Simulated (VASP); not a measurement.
A run of VASP 6.6.1:

Contents of INCAR:

```
PREC = Accurate
ENCUT = 520
EDIFF = 1E-7
ISMEAR = 0
SIGMA = 0.1
LREAL = F
LASPH = T
NELM = 100
ALGO = Normal
ISIF = 2
LWAVE = F
LCHARG = F
GGA = PS
NBANDS = 36
```

File KPOINTS:

```
Automatic mesh
0
Gamma
  8 12 8
```

Contents of POSCAR:

```
V2H
1.0
    4.5153672511      0.0000000000      0.0465551597
    0.0000000000      2.9529743614      0.0000000000
   -0.5291209322      0.0000000000      4.1057515647
V H
4 2
Direct
    0.7674986652      0.0000000000      0.7318580893
    0.2325013348      0.0000000000      0.2681419107
    0.2674986652      0.5000000000      0.7318580893
    0.7325013348      0.5000000000      0.2681419107
    0.5000000000      0.0000000000      0.0000000000
    0.0000000000      0.5000000000      0.0000000000
```

Potentials or basis: VASP PAW PBE potentials, release 64 (V_sv, H).

Launch:

```bash
$ cat potpaw_PBE.64/V_sv/POTCAR potpaw_PBE.64/H/POTCAR > POTCAR
$ mpirun -np 1 vasp_std > vasp.out
```

Hardware: 1 thread of Intel(R) Xeon(R) 6975P-C (Granite Rapids), on a shared host.

Estimate the wall time of this run.

Wall time 5.7 min on 1 thread of Intel(R) Xeon(R) 6975P-C (Granite Rapids) (shared host), peak memory 0.43 GiB. Counts: scf iterations 14, k points 238.
